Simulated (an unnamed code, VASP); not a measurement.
**SiO2 in VASP and in the unnamed code**

File INCAR:

```
  ALGO = Normal
  EDIFF = 1E-6
  ENCUT = 520
  ISIF = 2
  ISMEAR = 0
  LASPH = T
  LCHARG = F
  LREAL = F
  LWAVE = F
  NBANDS = 25
  NELM = 100
  PREC = Accurate
  SIGMA = 0.05
```

File KPOINTS:

```
k-points
0
Gamma
  6 6 10
```

Contents of POSCAR:

```
SiO2
1.0
    4.1814327044      0.0000000000      0.0000000000
    0.0000000000      4.1814327044      0.0000000000
    0.0000000000      0.0000000000      2.8801708468
Si O
2 4
Direct
    0.5000000000      0.5000000000      0.5000000000
    0.0000000000      0.0000000000      0.0000000000
    0.6944252994      0.6944252994      0.0000000000
    0.1944252994      0.8055747006      0.5000000000
    0.3055747006      0.3055747006      0.0000000000
    0.8055747006      0.1944252994      0.5000000000
```

Input for the unnamed code:

```yaml
crystal:
  lattice:
    - [4.1814327044, 0.0, 0.0]
    - [0.0, 4.1814327044, 0.0]
    - [0.0, 0.0, 2.8801708468]
  atoms:
    - { symbol: Si, position: [0.5, 0.5, 0.5] }
    - { symbol: Si, position: [0.0, 0.0, 0.0] }
    - { symbol: O, position: [0.6944252994, 0.6944252994, 0.0] }
    - { symbol: O, position: [0.1944252994, 0.8055747006, 0.5] }
    - { symbol: O, position: [0.3055747006, 0.3055747006, 0.0] }
    - { symbol: O, position: [0.8055747006, 0.1944252994, 0.5] }
basis:
  ecutwfc: 520.0
kpoints:
  mp_grid: { grid: [6, 6, 10] }
hamiltonian:
  xc: lda
  pseudopotentials: { kind: paw, paw: { folder: soft_1 } }
scf:
  occupations: { method: gaussian, width: 0.05 }
output:
  forces: true
  stress: true
  eigenvalues: true
```

Alike in both runs: task single point; functional LDA; k mesh 6 × 6 × 10; occupations gaussian, width 0.05 eV; no spin polarisation.

|  | VASP | unnamed code |
| --- | --- | --- |
| version | VASP 6.6.1 | unnamed code |
| potentials or method | VASP PAW LDA potentials, release 64 (Si, O), cutoff 520 eV | scalar-relativistic, plane waves, PAW |
| valence electrons in the cell | 32 | 32 |

VASP gave:

```
gap on the k mesh at the Fermi level (eV)                     : 3.96
least direct gap on the mesh (eV)                             : 3.96
pressure (GPa)                                                : -26.3
traceless stress, the component that is largest in VASP (GPa) : -20.07
rms of the force components (eV/Å)                            : 0.039
```

Q: Estimate the unnamed code's values.

A: gap on the k mesh at the Fermi level (eV): 3.96; least direct gap on the mesh (eV): 3.96; pressure (GPa): -27.2; traceless stress, the component that is largest in VASP (GPa): -20.32; rms of the force components (eV/Å): 0.037.

LDA's correlation is that of Perdew and Zunger in VASP and of Perdew and Wang (1992) in the unnamed code. Atom by atom the forces differ by 0.002 eV/Å (rms over components).

Time and hardware:

|  | VASP | unnamed code |
| --- | --- | --- |
| wall time | not given | 4.8 s |
| run on | 1 core | 2 threads |
| processor | AMD EPYC 7R13 (Zen 3) | Arm Neoverse N1 |
| launch command | `mpirun -np 1 vasp_std > vasp.out` | `dft run input.yaml --threads 2 --pin off --max-ram 4096MiB --backend cpu --events-out ev --progress --plain --runs-dir out` |

Each time is that of a single run on a host shared with other jobs, which can slow it. A run may also have computed things that aren't shown. The unnamed code was a development build. These times show the scale of the cost.
